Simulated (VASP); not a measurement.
LiBr:

```xyz
2
Lattice="0.0000 2.6945 2.6945 2.6945 0.0000 2.6945 2.6945 2.6945 0.0000" Properties=species:S:1:pos:R:3 pbc="T T T"
Br    2.6945    2.6945    2.6945
Li    0.0000    0.0000    0.0000
```

Base run:

```yaml
Program: VASP 6.6.1
Functional: LDA
Potentials_or_basis: VASP PAW LDA potentials, release 64 (Br, Li_sv)
Cutoff: 750 eV
k_mesh: 8 × 8 × 8
Occupations: fermi-dirac, width 0.05 eV
Spin: no spin polarisation
```

Its results: band gap on the k mesh 4.94 eV; pressure -1.4 GPa.

Question: The run is repeated on the same cell with these changes: functional from LDA to r2SCAN; potentials or basis from VASP PAW LDA potentials, release 64 (Br, Li_sv) to VASP PAW PBE potentials, release 64 (Br, Li_sv); cutoff from 750 eV to 830 eV. What comes out?

Answer: Band gap on the k mesh 6.19 eV; pressure 1.2 GPa.

Caveats: the PAW data sets were made with another functional, which shifts forces and pressure a little (at least some runs).

A k mesh can miss the band edges.

Wall times with 2 atoms in the input: LDA single point, 10 s; r2SCAN single point, 70 s. They ran on one MPI rank of AMD EPYC 9R45 (Zen 5). Launch command: `mpirun -np 1 vasp_std > vasp.out`. This isn't a like-for-like benchmark. The hosts were shared with other jobs.
